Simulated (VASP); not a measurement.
A run of VASP 6.6.1:

INCAR

```
SYSTEM = Hf2Mg
  ALGO = Normal
  EDIFF = 1E-6
  ENCUT = 600
  GGA = PE
  GGA_COMPAT = .False.
  ISIF = 2
  ISMEAR = 0
  LASPH = .True.
  LCHARG = .False.
  LREAL = .False.
  LWAVE = .False.
  NBANDS = 18
  NELM = 120
  PREC = Accurate
  SIGMA = 0.1
```

The input KPOINTS:

```
k-points
0
Gamma
  6 6 6
  0 0 0
```

Contents of POSCAR:

```
Hf2Mg
1.0
    4.3449632575      0.0000000000      0.0000000000
   -2.1724816287      3.7628485596      0.0000000000
    0.0000000000      0.0000000000      3.4302344955
Mg Hf
1 2
Direct
    0.0000000000      0.0000000000      0.0000000000
    0.3333333333      0.6666666667      0.5000000000
    0.6666666667      0.3333333333      0.5000000000
```

Potentials or basis: VASP PAW PBE potentials, release 64 (Mg, Hf_pv).

Run with:

```sh
$ cat potpaw_PBE.64/Mg/POTCAR potpaw_PBE.64/Hf_pv/POTCAR > POTCAR
$ mpirun -np 1 vasp_std > vasp.out
```

Hardware: 1 thread of Intel Xeon 8481C, on a shared host.

Estimate the wall time of this run.

Wall time 20 s on 1 thread of Intel Xeon 8481C (shared host), peak memory 0.2 GiB. Counts: scf iterations 11, k points 28.
